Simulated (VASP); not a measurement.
Set up this calculation in VASP 6.6.1, as the native input.

| Quantity | Value |
| --- | --- |
| Task | G0W0 quasiparticle levels |
| Functional | PBE |
| Potentials or basis | VASP PAW PBE potentials, release 64 (Cd_GW, S_GW) |
| Cutoff | 500 eV |
| k mesh | 4 × 4 × 4 |
| Occupations | gaussian, width 0.01 eV |
| Spin | no spin polarisation |
| Dipole correction | no |
| GW scheme | G0W0 |
| GW iterations | 1 |
| Cutoff of the response function | 80 |
| Frequency points | 48 |
| Empty bands | 100 |
| Further INCAR settings | ALGO = EVGW0; EDIFF = 1e-08; NBANDS = 109 |

CdS:

```
Cd S
1.0
     0.00000    2.91650    2.91650
     2.91650    0.00000    2.91650
     2.91650    2.91650    0.00000
Cd S
1 1
Direct
  0.00000 0.00000 0.00000
  0.25000 0.25000 0.25000
```

One way to write it, as run:

POSCAR

```
CdS
1.0
    0.0000000000      2.9165000000      2.9165000000
    2.9165000000      0.0000000000      2.9165000000
    2.9165000000      2.9165000000      0.0000000000
Cd S
1 1
Direct
    0.0000000000      0.0000000000      0.0000000000
    0.2500000000      0.2500000000      0.2500000000
```

INCAR.step1

```
SYSTEM = CdS
PREC     = Accurate       ! precision mode
ENCUT    = 500            ! plane-wave cutoff, eV
EDIFF    = 1E-8           ! SCF threshold, eV
ISMEAR   = 0              ! smearing method
SIGMA    = 0.01           ! smearing width, eV
LREAL    = .FALSE.        ! projectors in reciprocal space
LASPH    = .TRUE.         ! aspherical terms in the spheres
NELM     = 80             ! most SCF steps
ALGO     = Normal         ! electronic algorithm
LWAVE    = .TRUE.         ! write WAVECAR
LCHARG   = .FALSE.        ! write CHGCAR
GGA      = PE             ! functional
```

INCAR.step2

```
SYSTEM = CdS
PREC     = Accurate       ! precision mode
ENCUT    = 500            ! plane-wave cutoff, eV
EDIFF    = 1E-8           ! SCF threshold, eV
ISMEAR   = 0              ! smearing method
SIGMA    = 0.01           ! smearing width, eV
LREAL    = .FALSE.        ! projectors in reciprocal space
LASPH    = .TRUE.         ! aspherical terms in the spheres
NELM     = 1              ! most SCF steps
ALGO     = Exact          ! electronic algorithm
LWAVE    = .TRUE.         ! write WAVECAR
LCHARG   = .FALSE.        ! write CHGCAR
GGA      = PE             ! functional
NBANDS   = 109            ! bands
LOPTICS  = .TRUE.         ! frequency-dependent dielectric function
ISTART   = 1
```

INCAR.step3

```
SYSTEM = CdS
PREC     = Accurate       ! precision mode
ENCUT    = 500            ! plane-wave cutoff, eV
EDIFF    = 1E-8           ! SCF threshold, eV
ISMEAR   = 0              ! smearing method
SIGMA    = 0.01           ! smearing width, eV
LREAL    = .FALSE.        ! projectors in reciprocal space
LASPH    = .TRUE.         ! aspherical terms in the spheres
ALGO     = EVGW0          ! electronic algorithm
LWAVE    = .FALSE.        ! write WAVECAR
LCHARG   = .FALSE.        ! write CHGCAR
GGA      = PE             ! functional
NELMGW   = 1            
NBANDS   = 109            ! bands
ENCUTGW  = 80.0           ! cutoff of the response function
NOMEGA   = 48             ! frequency points
PRECFOCK = Fast         
ISTART   = 1            
NBANDSGW = 17
```

KPOINTS

```
regular mesh
0
G
  4 4 4
  0 0 0
```

Potentials or basis: VASP PAW PBE potentials, release 64 (Cd_GW, S_GW).

The run is started by

```sh
$ cat potpaw_PBE.64/Cd_GW/POTCAR potpaw_PBE.64/S_GW/POTCAR > POTCAR
$ cp INCAR.step1 INCAR
$ mpirun -np 1 vasp_std > vasp.out
$ cp INCAR.step2 INCAR
$ mpirun -np 1 vasp_std > vasp.out
$ cp INCAR.step3 INCAR
$ mpirun -np 1 vasp_std > vasp.out
```

It gave:

```
Quasiparticle gap                                   : 1.85 eV
Least direct quasiparticle gap                      : 1.85 eV
Band gap of the starting levels on the mesh         : 1.13 eV
Least direct gap of the starting levels on the mesh : 1.13 eV
```

Caveat: the k points lie up to 0.47 Å⁻¹ apart; bands, screening cutoff and mesh are small and nothing is extrapolated, so the quasiparticle values aren't converged.

Run time: 3 min on 1 thread of AMD EPYC 9R45 96-Core Processor (Zen 5), on a shared host, peak memory 0.49 GiB.
